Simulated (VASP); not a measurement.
Write the native input for VASP 6.6.1 that does the following.

| Property | Result |
| --- | --- |
| Task | single point |
| Functional | PBE |
| Potentials or basis | VASP PAW PBE potentials, release 64 (Y_sv, B) |
| Cutoff | 500 eV |
| k mesh | 6 × 6 × 6 |
| Occupations | gaussian, width 0.1 eV |
| Spin | no spin polarisation |
| Dipole correction | no |
| Further INCAR settings | ALGO = Normal; EDIFF = 1e-06; NBANDS = 14 |

The structure of YB lies in POSCAR:

```
YB
1.0
    3.2162447334      0.0000000000      0.0000000000
    0.0000000000      3.2162447334      0.0000000000
    0.0000000000      0.0000000000      3.2162447334
Y B
1 1
Direct
    0.5000000000      0.5000000000      0.5000000000
    0.0000000000      0.0000000000      0.0000000000
```

The input as run:

INCAR

```
PREC     = Accurate       # precision mode
ENCUT    = 500            # plane-wave cutoff, eV
EDIFF    = 1E-6           # SCF threshold, eV
ISMEAR   = 0              # smearing method
SIGMA    = 0.1            # smearing width, eV
LREAL    = False          # projectors in reciprocal space
LASPH    = True           # aspherical terms in the spheres
NELM     = 120            # most SCF steps
ALGO     = Normal         # electronic algorithm
ISIF     = 2              # what is computed and relaxed
LWAVE    = False          # write WAVECAR
LCHARG   = False          # write CHGCAR
GGA      = PE             # functional
NBANDS   = 14             # bands
GGA_COMPAT= False
```

KPOINTS

```
regular mesh
0
Gamma
  6 6 6
```

Potentials or basis: VASP PAW PBE potentials, release 64 (Y_sv, B).

The run is started by

```console
$ cat potpaw_PBE.64/Y_sv/POTCAR potpaw_PBE.64/B/POTCAR > POTCAR
$ mpirun -np 1 vasp_std > vasp.out
```

It gave:

The pressure is -0.1 GPa. The band gap on the k mesh is zero (bands 7 and 8 overlap by 3.80 eV).

Wall time 9.9 s on 1 thread of Intel Xeon 8481C, on a shared host, peak memory 0.15 GiB.
